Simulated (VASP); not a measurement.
A run of VASP 6.6.1 is set up as follows.

INCAR

```
PREC     = Accurate       # precision mode
ENCUT    = 600            # plane-wave cutoff, eV
EDIFF    = 1E-7           # SCF threshold, eV
ISMEAR   = 0              # smearing method
SIGMA    = 0.15           # smearing width, eV
LREAL    = False          # projectors in reciprocal space
LASPH    = True           # aspherical terms in the spheres
NELM     = 120            # most SCF steps
ALGO     = Normal         # electronic algorithm
ISIF     = 3              # what is computed and relaxed
LWAVE    = False          # write WAVECAR
LCHARG   = False          # write CHGCAR
GGA      = PE             # functional
IBRION   = 2              # ionic algorithm
NSW      = 36             # ionic steps
EDIFFG   = -0.08          # ionic threshold
GGA_COMPAT= False        
NELMIN   = 4
```

The input KPOINTS:

```
Automatic mesh
0
Gamma
  3 3 2
```

The input POSCAR:

```
Na3AlO3
1.0
    4.1503588300      0.0000000000      0.0000000000
    0.0000000000      4.1503588300      0.0000000000
    0.0000000000      0.0000000000      5.8449258100
Na Al O
3 1 3
Direct
    0.0000000000      0.0000000000      0.0000000000
    0.0000000000      0.5000000000      0.6652581600
    0.5000000000      0.0000000000      0.3347418400
    0.5000000000      0.5000000000      0.0000000000
    0.5000000000      0.5000000000      0.2876805400
    0.5000000000      0.5000000000      0.7123194600
    0.0000000000      0.0000000000      0.5000000000
```

Potentials or basis: VASP PAW PBE potentials, release 64 (Na_pv, Al, O).

Command:

```bash
$ cat potpaw_PBE.64/Na_pv/POTCAR potpaw_PBE.64/Al/POTCAR potpaw_PBE.64/O/POTCAR > POTCAR
$ mpirun -np 1 vasp_std > vasp.out
```

Q: Predict the space group after relaxing (to 0.1 Å).

A: P4/mmm (No. 123).

Q: Predict the relaxed volume.

A: 18.02 Å³/atom.

Final structure:
```
Na Al O
1.0
     4.62428    0.00000    0.00000
     0.00000    4.62428    0.00000
     0.00000    0.00000    5.89927
Na Al O
3 1 3
Direct
  0.00000 0.00000 0.00000
  0.00000 0.50000 0.49155
  0.50000 0.00000 0.50845
  0.50000 0.50000 0.00000
  0.50000 0.50000 0.27790
  0.50000 0.50000 0.72210
  0.00000 0.00000 0.50000
```

Caveat: the k points lie up to 0.53 Å⁻¹ apart in the final cell; the volume moved by over 15 % at a fixed basis, so the end points are rough.

Run time: the PBE cell relaxation behind this (7 atoms in its input) took 8.8 min of wall time on one MPI rank of Intel Xeon (Emerald Rapids). The host was shared, so the time is rough.
